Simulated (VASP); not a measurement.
# KBr (Fm-3m) in VASP: further runs

Runs on KBr. Level: PBE. Tasks: single point.

Program: VASP 6.6.1. These are calculated values, not measurements. Logs are shortened: lines on timing, memory, paths and dates and some standing lists are left out, and cuts for length are marked.

### Step 1. The cell of the first run

It takes space group Fm-3m (No. 225, cubic). The conventional cell has a = 6.452 Å, b = 6.452 Å, c = 6.452 Å, α = 90.00°, β = 90.00°, γ = 90.00°. Within 4.2 Å of K (site symmetry m-3m) lie 6 Br at 3.23 Å. Br (site symmetry m-3m) has 6 K at 3.23 Å within 4.2 Å.

### Step 2. Single point, PBE (33.57 Å³/atom)

The input, INCAR:

```
  PREC = Accurate
  ENCUT = 500
  EDIFF = 1E-6
  ISMEAR = -1
  SIGMA = 0.01
  LREAL = False
  LASPH = True
  NELM = 120
  ALGO = Normal
  ISIF = 2
  LWAVE = False
  LCHARG = False
  GGA = PE
  NBANDS = 15
  GGA_COMPAT = False
```

The input, KPOINTS:

```
regular mesh
0
Gamma
  6 6 6
```

The input, POSCAR:

```
KBr
1.0
    0.0000000000      3.2258590210      3.2258590210
    3.2258590210      0.0000000000      3.2258590210
    3.2258590210      3.2258590210      0.0000000000
K Br
1 1
Direct
    0.0000000000      0.0000000000      0.0000000000
    0.5000000000      0.5000000000      0.5000000000
```

Potentials or basis: VASP PAW PBE potentials, release 64 (K_sv, Br).

Started as:

```sh
$ cat potpaw_PBE.64/K_sv/POTCAR potpaw_PBE.64/Br/POTCAR > POTCAR
$ mpirun -np 1 vasp_std > vasp.out
```

OUTCAR:

```text
PREC = Accurate
   ENCUT = 500
   EDIFF = 1E-6
   ISMEAR = -1
   LREAL = False
   LASPH = True
   NELM = 120
   ISIF = 2
   GGA = PE

 ion  position               nearest neighbor table
   1  0.000  0.000  0.000-   2 3.23   2 3.23   2 3.23   2 3.23   2 3.23   2 3.23
   2  0.500  0.500  0.500-   1 3.23   1 3.23   1 3.23   1 3.23   1 3.23   1 3.23

  LATTYP: Found a face centered cubic cell.
 ALAT       =     6.4517180420

  Lattice vectors:

 A1 = (   0.0000000000,   3.2258590210,   3.2258590210)
 A2 = (   3.2258590210,   0.0000000000,   3.2258590210)
 A3 = (   3.2258590210,   3.2258590210,   0.0000000000)

Analysis of symmetry for initial positions (statically):
=====================================================================
 Subroutine PRICEL returns:
 Original cell was already a primitive cell.

 Routine SETGRP: Setting up the symmetry group for a
 face centered cubic supercell.

 Subroutine GETGRP returns: Found 48 space group operations
 (whereof 48 operations were pure point group operations)
 out of a pool of 48 trial point group operations.

The static configuration has the point symmetry O_h .

Analysis of symmetry for dynamics (positions and initial velocities):
=====================================================================
 Subroutine PRICEL returns:
 Original cell was already a primitive cell.

 Routine SETGRP: Setting up the symmetry group for a
 face centered cubic supercell.

 Subroutine GETGRP returns: Found 48 space group operations
 (whereof 48 operations were pure point group operations)
 out of a pool of 48 trial point group operations.

The dynamic configuration has the point symmetry O_h .

 Subroutine INISYM returns: Found 48 space group operations
 (whereof 48 operations are pure point group operations),
 and found     1 'primitive' translations

----------------------------------------------------------------------------------------

                                     Primitive cell

  volume of cell :      67.1377

  direct lattice vectors                    reciprocal lattice vectors
     0.000000000  3.225859021  3.225859021    -0.154997474  0.154997474  0.154997474
     3.225859021  0.000000000  3.225859021     0.154997474 -0.154997474  0.154997474
     3.225859021  3.225859021  0.000000000     0.154997474  0.154997474 -0.154997474

  length of vectors
     4.562053578  4.562053578  4.562053578     0.268463500  0.268463500  0.268463500

  position of ions in fractional coordinates (direct lattice)
     0.000000000  0.000000000  0.000000000
     0.500000000  0.500000000  0.500000000

  ion indices of the primitive-cell ions
   primitive index   ion index
                 1           1
                 2           2

----------------------------------------------------------------------------------------

 KPOINTS: regular mesh

Automatic generation of k-mesh.
 Grid dimensions read from file:
 generate k-points for:    6    6    6

 Generating k-lattice:

  Cartesian coordinates                     Fractional coordinates (reciprocal lattice)
    -0.025832912  0.025832912  0.025832912     0.166666667  0.000000000  0.000000000
     0.025832912 -0.025832912  0.025832912     0.000000000  0.166666667  0.000000000
     0.025832912  0.025832912 -0.025832912     0.000000000  0.000000000  0.166666667

  Length of vectors
     0.044743917  0.044743917  0.044743917

  Shift w.r.t. Gamma in fractional coordinates (k-lattice)
     0.000000000  0.000000000  0.000000000

 Subroutine IBZKPT returns following result:
 ===========================================

 Found     16 irreducible k-points:

 Following reciprocal coordinates:
            Coordinates               Weight
  0.000000  0.000000  0.000000      1.000000
  0.166667  0.000000  0.000000      8.000000
  0.333333  0.000000  0.000000      8.000000
  0.500000  0.000000  0.000000      4.000000
  0.166667  0.166667  0.000000      6.000000
  0.333333  0.166667  0.000000     24.000000
[... 8 lines left out ...]
 -0.333333  0.333333  0.166667     24.000000
 -0.333333  0.500000  0.166667     12.000000
   k-points           NKPTS =     16   k-points in BZ     NKDIM =     16   number of bands    NBANDS=     15
   number of dos      NEDOS =    301   number of ions     NIONS =      2
   total plane-waves  NPLWV =  46656
   dimension x,y,z NGX =    36 NGY =   36 NGZ =   36
   dimension x,y,z NGXF=    72 NGYF=   72 NGZF=   72
   ions per type =               1   1
   NGX,Y,Z   is equivalent  to a cutoff of  13.12, 13.12, 13.12 a.u.
   NGXF,Y,Z  is equivalent  to a cutoff of  26.24, 26.24, 26.24 a.u.
 SYSTEM =  unknown system
   PREC   = accura    normal or accurate (medium, high low for compatibility)
   ISTART =      0    job   : 0-new  1-cont  2-samecut
   ICHARG =      2    charge: 1-file 2-atom 10-const
   ISPIN  =      1    spin polarized calculation?
   LNONCOLLINEAR =      F non collinear calculations
   LSORBIT =      F    spin-orbit coupling
   LASPH  =      T    aspherical Exc in radial PAW
   ENCUT  =  500.0 eV  36.75 Ry    6.06 a.u.   8.32  8.32  8.32*2*pi/ulx,y,z
   NELM   =    120;   NELMIN=  2; NELMDL= -5     # of ELM steps
   EDIFF  = 0.1E-05   stopping-criterion for ELM
   LREAL  =      F    real-space projection
   EDIFFG = 0.1E-04   stopping-criterion for IOM
   NSW    =      0    number of steps for IOM
   IBRION =     -1    ionic relax: 0-MD 1-quasi-New 2-CG
   NFREE  =      0    steps in history (QN), initial steepest desc. (CG)
   ISIF   =      2    stress and relaxation
   ISYM   =      2    0-nonsym 1-usesym 2-fastsym
   POTIM  = 0.5000    time-step for ionic-motion
   TEBEG  =    0.0;   TEEND  =   0.0 temperature during run
   PSTRESS=    0.0 pullay stress
   NELECT =      16.0000    total number of electrons
   NUPDOWN=      -1.0000    fix difference up-down
   EMIN   =  10.00;   EMAX   =-10.00  energy-range for DOS
   EFERMI =   0.00;   METHOD = LEGACY
   ISMEAR =    -1;   SIGMA  =   0.01  broadening in eV -4-tet -1-fermi 0-gaus
   EFERMI_NEDOS =   21; number of points for ismear=-14 and -15
   IALGO  =     38    algorithm
   IMIX   =      4    mixing-type and parameters
     AMIX     =   0.40;   BMIX     =  1.00
     AMIX_MAG =   1.60;   BMIX_MAG =  1.00
  volume/ion in A,a.u.               =      33.57       226.53
  Fermi-wavevector in a.u.,A,eV,Ry     =   1.014985  1.918043 14.016636  1.030194
  Thomas-Fermi vector in A             =   2.148244
   LORBIT       =      0    0 simple, 1 ext, 2 COOP (PROOUT), +10 PAW based schemes
   GGA     = PE    functional components
   LHFCALC =     F    Hartree Fock is set to
   AEXX    =    0.0000 exact exchange contribution
   IVDW    =     0    specifies the selected vdW correction
   LEPSILON=     F    determine dielectric tensor
   LRPA    =     F    only Hartree local field effects (RPA)
 non-spin polarized calculation
  energy-cutoff  :      500.00
  volume of cell :       67.14
 maximum number of plane-waves:      1724
 NGX is ok and might be reduce to    36

 number of electron      16.0000002 magnetization

 Free energy of the ion-electron system (eV)
  ---------------------------------------------------
  ext. energy  EPLUGINS =         0.00000000
  ---------------------------------------------------
  free energy    TOTEN  =        -6.17338770 eV

  energy without entropy =       -6.17338770  energy(sigma->0) =       -6.17338770

 E-fermi :  -1.1418     XC(G=0):  -7.6472

 val. band max:       -1.4548926155   @ k =   0.0000   0.0000   0.0000
 cond. band min:       3.1697252867   @ k =   0.0000   0.0000   0.0000
 fundamental gap:      4.6246179022
 Fermi energy:        -1.1417526932

 k-point     1 :       0.0000    0.0000    0.0000
  band No.  band energies     occupation
      1     -29.0978      2.00000
      2     -13.8365      2.00000
      3     -12.5807      2.00000
      4     -12.5807      2.00000
      5     -12.5807      2.00000
      6      -1.4549      2.00000
      7      -1.4549      2.00000
      8      -1.4549      2.00000
      9       3.1697      0.00000
     10       6.1539      0.00000
     11       6.1539      0.00000
     12       6.1539      0.00000
     13       7.0215      0.00000
     14       7.0215      0.00000
     15      10.3182      0.00000

 k-point     2 :       0.1667    0.0000    0.0000
  band No.  band energies     occupation
      1     -29.0958      2.00000
      2     -13.8937      2.00000
      3     -12.5823      2.00000
      4     -12.5823      2.00000
      5     -12.5017      2.00000
      6      -1.8664      2.00000
      7      -1.5603      2.00000
      8      -1.5603      2.00000
      9       3.8683      0.00000
     10       6.0317      0.00000
     11       6.5012      0.00000
     12       6.5012      0.00000
     13       7.4229      0.00000
     14       7.4229      0.00000
     15      11.2758      0.00000

 k-point     3 :       0.3333    0.0000    0.0000
  band No.  band energies     occupation
      1     -29.0917      2.00000
      2     -13.9925      2.00000
      3     -12.5855      2.00000
      4     -12.5855      2.00000
      5     -12.3581      2.00000
      6      -2.5072      2.00000
      7      -1.7563      2.00000
      8      -1.7563      2.00000
      9       4.9444      0.00000
     10       6.4320      0.00000
     11       7.4326      0.00000
     12       7.4326      0.00000
     13       8.4307      0.00000
     14       8.4307      0.00000
     15      10.4305      0.00000

 k-point     4 :       0.5000    0.0000    0.0000
  band No.  band energies     occupation
      1     -29.0897      2.00000
      2     -14.0362      2.00000
      3     -12.5871      2.00000
      4     -12.5871      2.00000
      5     -12.2914      2.00000
      6      -2.7752      2.00000
      7      -1.8480      2.00000
      8      -1.8480      2.00000
      9       5.2799      0.00000
     10       7.0289      0.00000
     11       8.4879      0.00000
     12       8.4879      0.00000
     13       8.8368      0.00000
     14       8.8368      0.00000
     15       9.9601      0.00000
[... 163 lines left out ...]
 k-point    14 :       0.5000    0.3333    0.1667
  band No.  band energies     occupation
      1     -29.0892      2.00000
      2     -13.9027      2.00000
      3     -12.6326      2.00000
      4     -12.6084      2.00000
      5     -12.4396      2.00000
      6      -2.4211      2.00000
      7      -1.8683      2.00000
      8      -1.8503      2.00000
      9       5.3870      0.00000
     10       5.8781      0.00000
     11       7.5917      0.00000
     12       8.4226      0.00000
     13       8.5561      0.00000
     14       8.7377      0.00000
     15       9.8618      0.00000

 k-point    15 :      -0.3333    0.3333    0.1667
  band No.  band energies     occupation
      1     -29.0879      2.00000
      2     -13.8881      2.00000
      3     -12.6453      2.00000
      4     -12.6280      2.00000
      5     -12.4344      2.00000
      6      -2.3763      2.00000
      7      -2.0406      2.00000
      8      -1.9063      2.00000
      9       5.8568      0.00000
     10       6.2257      0.00000
     11       7.3866      0.00000
     12       7.9558      0.00000
     13       9.0863      0.00000
     14       9.4620      0.00000
     15       9.9324      0.00000

 k-point    16 :      -0.3333    0.5000    0.1667
  band No.  band energies     occupation
      1     -29.0873      2.00000
      2     -13.8038      2.00000
      3     -12.6825      2.00000
      4     -12.6461      2.00000
      5     -12.5067      2.00000
      6      -2.2281      2.00000
      7      -1.9942      2.00000
      8      -1.9466      2.00000
      9       5.1276      0.00000
     10       6.7469      0.00000
     11       7.0130      0.00000
     12       8.0505      0.00000
     13       8.7391      0.00000
     14       9.5625      0.00000
     15      10.2102      0.00000

------------------------ aborting loop because EDIFF is reached ----------------------------------------

  FORCE on cell =-STRESS in cart. coord.  units (eV):
  Direction    XX          YY          ZZ          XY          YZ          ZX
  --------------------------------------------------------------------------------------
  -------------------------------------------------------------------------------------
  Total        0.8841423      0.8841423      0.8841423     -0.0000000     -0.0000000      0.0000000
  in kB       21.0992288     21.0992288     21.0992288     -0.0000000     -0.0000000      0.0000000
  external PRESSURE =      21.0992288 kB  Pullay stress =       0.0000000 kB

 VOLUME and BASIS-vectors are now :
 -----------------------------------------------------------------------------
  energy-cutoff  :      500.00
  volume of cell :       67.14
      direct lattice vectors                 reciprocal lattice vectors
     0.000000000  3.225859021  3.225859021    -0.154997474  0.154997474  0.154997474
     3.225859021  0.000000000  3.225859021     0.154997474 -0.154997474  0.154997474
     3.225859021  3.225859021  0.000000000     0.154997474  0.154997474 -0.154997474

 POSITION                                       TOTAL-FORCE (eV/Angst)
 -----------------------------------------------------------------------------------
      0.00000      0.00000      0.00000         0.000000      0.000000      0.000000
      3.22586      3.22586      3.22586        -0.000000      0.000000     -0.000000
 -----------------------------------------------------------------------------------
    total drift:                                0.000000      0.000000      0.000000

  FREE ENERGIE OF THE ION-ELECTRON SYSTEM (eV)
  ---------------------------------------------------
  free  energy   TOTEN  =        -6.1733876980 eV

  energy  without entropy=       -6.1733876980  energy(sigma->0) =       -6.17338770
```

Run time: 29 s. Hardware: 1 thread of AMD EPYC 7R13 (Zen 3), shared host; peak memory 0.17 GiB.

Results:

- Free energy: -6.1734 eV
- Pressure: 2.1 GPa
- Band gap on the k mesh: 4.62 eV

Levels at points of the mesh, in eV from the valence-band top:
```tsv
k point	band 5	band 6	band 7	band 8	band 9	band 10	band 11	band 12
(0.00, 0.00, 0.00)	-11.13	0.00	0.00	0.00	4.62	7.61	7.61	7.61
(0.50, 0.00, 0.00)	-10.84	-1.32	-0.39	-0.39	6.73	8.48	9.94	9.94
(0.50, 0.50, 0.00)	-11.17	-0.89	-0.31	-0.31	5.78	7.45	9.48	9.90
```

### Step 3. Single point, PBE (34.62 Å³/atom)

This run uses another cell than the first one, of 34.62 Å³/atom.

The input, INCAR:

```
ALGO = Normal ; EDIFF = 1E-6
ENCUT = 500 ; GGA = PE
GGA_COMPAT = F ; ISIF = 2
ISMEAR = -1 ; LASPH = T
LCHARG = T ; LELF = T
LREAL = F ; LVHAR = T
LWAVE = F ; NBANDS = 15
NELM = 120 ; PREC = Accurate
SIGMA = 0.01
```

The input, KPOINTS:

```
k-points
0
Gamma
  6 6 6
```

The input, POSCAR:

```
KBr
1.0
    0.0000000000      3.2592401503      3.2592401503
    3.2592401503      0.0000000000      3.2592401503
    3.2592401503      3.2592401503      0.0000000000
K Br
1 1
Direct
    0.0000000000      0.0000000000      0.0000000000
    0.5000000000      0.5000000000      0.5000000000
```

Potentials or basis: VASP PAW PBE potentials, release 64 (K_sv, Br).

Started as:

```sh
$ cat potpaw_PBE.64/K_sv/POTCAR potpaw_PBE.64/Br/POTCAR > POTCAR
$ mpirun -np 1 vasp_std > vasp.out
```

It took 26 s on 1 thread of AMD EPYC 7R13 (Zen 3), shared host; peak memory 0.17 GiB.

Results (log left out):

| Property | Result |
| --- | --- |
| Free energy | -6.1969 eV |
| Pressure | 1.4 GPa |
| Band gap on the k mesh | 4.54 eV |

Levels at points of the mesh, in eV from the valence-band top:
```csv
k point,band 5,band 6,band 7,band 8,band 9,band 10,band 11,band 12
"(0.00, 0.00, 0.00)",-11.18,0.00,0.00,0.00,4.54,7.61,7.61,7.61
"(0.50, 0.00, 0.00)",-10.91,-1.25,-0.36,-0.36,6.67,8.37,9.86,9.86
"(0.50, 0.50, 0.00)",-11.23,-0.85,-0.30,-0.30,5.82,7.34,9.43,9.72
```
